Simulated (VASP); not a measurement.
Runs of VASP 6.6.1 on Ni. The structure is that of space group P6_3/mmc (No. 194), or close to it. The cells are those of the table. This isn't the form of Ni at room conditions, which is fcc.

```tsv
task	cell	k mesh	cutoff (eV)	gap on the mesh (eV)	pressure (GPa)
single point	a = 2.491, b = 2.491, c = 8.168 Å, angles 90.0, 90.0, 120.0°, 4 atoms	16 × 16 × 5	520	none	7.9
single point	a = 2.558, b = 2.558, c = 8.389 Å, angles 90.0, 90.0, 120.0°, 4 atoms	16 × 16 × 5	520	none	-5.8
relaxation of cell and atoms	relaxed from a = 2.492, b = 2.492, c = 8.138 Å, angles 90.0, 90.0, 120.0°, 4 atoms	14 × 14 × 4	600	-	0.1
single point	a = 2.456, b = 2.456, c = 8.053 Å, angles 90.0, 90.0, 120.0°, 4 atoms	16 × 16 × 5	520	none	(b)
single point	a = 2.525, b = 2.525, c = 8.280 Å, angles 90.0, 90.0, 120.0°, 4 atoms	14 × 14 × 4	520	none	(a)
single point	a = 2.591, b = 2.591, c = 8.495 Å, angles 90.0, 90.0, 120.0°, 4 atoms	16 × 16 × 5	520	none	-10.4
single point	a = 2.525, b = 2.525, c = 8.280 Å, angles 90.0, 90.0, 120.0°, 4 atoms	16 × 16 × 5	520	none	0.3
```

Alike in all rows: level BLYP; potentials or basis VASP PAW PBE potentials, release 64 (Ni); no spin polarisation; smearing fermi-dirac 0.1 eV.

Fill in the values left out.

(a) 0.2; (b) 17.6.

Caveats: the PAW data sets were made with another functional, which shifts forces and pressure a little; the run has no spin polarisation; the cell stands under pressure (at least some runs); the cell stands under tension (at least some runs); the highest band is partly filled, so the run has too few bands (at least some runs).

A gap of «none» marks levels without a gap at the run's occupations.

Wall time of the runs with 4 atoms in the input: BLYP single point (6 runs), 58 to 83 s each; BLYP cell relaxation, 4.8 min. They ran on one MPI rank of Intel Xeon 6975P-C (Granite Rapids). Launch command: `mpirun -np 1 vasp_std > vasp.out`. The times give a sense of scale, and aren't a controlled comparison. The hosts were shared, so the times are rough.
